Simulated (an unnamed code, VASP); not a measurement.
Two plane-wave programs on BN

```
CELL_PARAMETERS angstrom
0.00000 1.84020 1.75861
1.84020 0.00000 1.75861
1.84020 1.84020 0.00000
ATOMIC_POSITIONS crystal
B 0.00000 0.00000 0.00000
N 0.75000 0.75000 0.75000
```

Change from the starting cell: strain +0.015 along x and y, -0.030 along z, atoms carried along.

Alike in both runs: task single point; functional r2SCAN; k mesh 12 × 12 × 12; occupations gaussian, width 0.05 eV; no spin polarisation.

```csv
,VASP,unnamed code
version,VASP 6.6.1,unnamed code
potentials or method,"VASP PAW PBE potentials, release 64 (B_h, N_h)","scalar-relativistic, plane waves, PAW"
plane-wave cutoff (eV),1460,500
valence electrons in the cell,8,8
```

|  | VASP | unnamed code | unnamed code less VASP |
| --- | --- | --- | --- |
| gap on the k mesh at the Fermi level (eV) | 4.19 | 4.20 | +0.006 |
| least direct gap on the mesh (eV) | 9.03 | 9.05 | +0.017 |
| pressure (GPa) | -5.4 | -4.9 | +0.44 |
| traceless stress, the component that is largest in VASP (GPa) | 18.15 | 18.11 | -0.045 |

VASP's potentials were made for PBE, not for r2SCAN.

Cost of the runs:

|  | VASP | unnamed code |
| --- | --- | --- |
| wall time | not given | 6.3 s |
| run on | 1 core | 1 thread |
| processor | Intel Xeon 6975P-C (Granite Rapids) | Intel Xeon at 2.5 GHz (Skylake/Cascade Lake) |
| launch command | `mpirun -np 1 vasp_std > vasp.out` | `dft run input.yaml --threads 1 --pin off --max-ram 2560MiB --backend cpu --events-out ev --progress --plain --runs-dir out` |

Each run was timed once on a shared host, so it is rough. A time includes anything else that the run computed. The unnamed code was a development build. These times show the scale of the cost.
